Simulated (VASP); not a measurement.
Crystal: Ge.

```
CELL_PARAMETERS angstrom
-2.60330 2.60330 1.42324
2.60330 -2.60330 1.42324
2.60330 2.60330 -1.42324
ATOMIC_POSITIONS crystal
Ge 0.25000 0.75000 0.50000
Ge 0.50000 0.50000 0.00000
```

Base run:

```yaml
Program: VASP 6.6.1
Functional: PBEsol
Potentials_or_basis: VASP PAW PBE potentials, release 64 (Ge_d)
Cutoff: 520 eV
k_mesh: 16 × 16 × 16
Occupations: gaussian, width 0.1 eV
Spin: no spin polarisation
```

Its results: band gap on the k mesh zero (bands 14 and 15 overlap by 5.09 eV); pressure -3.6 GPa.

The run is repeated on the same cell with these changes: functional from PBEsol to r2SCAN. What comes out?

Band gap on the k mesh zero (bands 14 and 15 overlap by 5.30 eV); pressure -2.6 GPa.

Caveats: the PAW data sets were made with another functional, which shifts forces and pressure a little; the cell stands under tension (at least some runs).

Wall-clock times with 2 atoms in the input: PBEsol single point, 6.3 min; r2SCAN single point, 27 min. They ran on one MPI rank of Intel Xeon 8259CL. Launch command: `mpirun -np 1 vasp_std > vasp.out`. Each time covers all that its run computed. The hosts were shared, so the times are rough.
